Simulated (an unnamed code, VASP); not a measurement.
**Two plane-wave programs on ZnO**

```
Zn O
1.0
     3.41733    0.00000    0.00000
    -1.70866    2.95949    0.00000
     0.00000    0.00000    4.47354
Zn O
2 2
Direct
  0.33333 0.66667 0.00000
  0.66667 0.33333 0.50000
  0.33333 0.66667 0.50000
  0.66667 0.33333 0.00000
```

Alike in both runs: functional r2SCAN; k mesh 12 × 12 × 8; occupations gaussian, width 0.02 eV; no spin polarisation.

The unnamed code relaxed the structure, and its values are those at the end. VASP's run is a single point on that final structure, the one shown.

|  | VASP | unnamed code |
| --- | --- | --- |
| version | VASP 6.6.1 | unnamed code |
| potentials or method | VASP PAW PBE potentials, release 64 (Zn, O) | scalar-relativistic, plane waves, PAW |
| plane-wave cutoff (eV) | 660 | 600 |
| valence electrons in the cell | 36 | 36 |

|  | VASP | unnamed code | unnamed code less VASP |
| --- | --- | --- | --- |
| gap on the k mesh at the Fermi level (eV) | 1.48 | 1.48 | +0.005 |
| least direct gap on the mesh (eV) | 1.51 | 1.52 | +0.003 |
| pressure (GPa) | 0.9 | 0.0 | -0.91 |

VASP's potentials were made for PBE, not for r2SCAN. The functional is the same, so the differences come from potentials, cutoffs and numerics.

Run times:

- unnamed code: 33 s of wall time on 4 threads of an Intel Xeon 6975P-C (Granite Rapids), started by `dft run input.yaml --threads 4 --pin off --max-ram 10240MiB --backend cpu --events-out ev --progress --plain --runs-dir out`.

Each time is that of a single run on a shared host, so it is rough. The unnamed code's time covers its whole relaxation, of 9 steps. The unnamed code was a development build. These times show the scale of the cost.
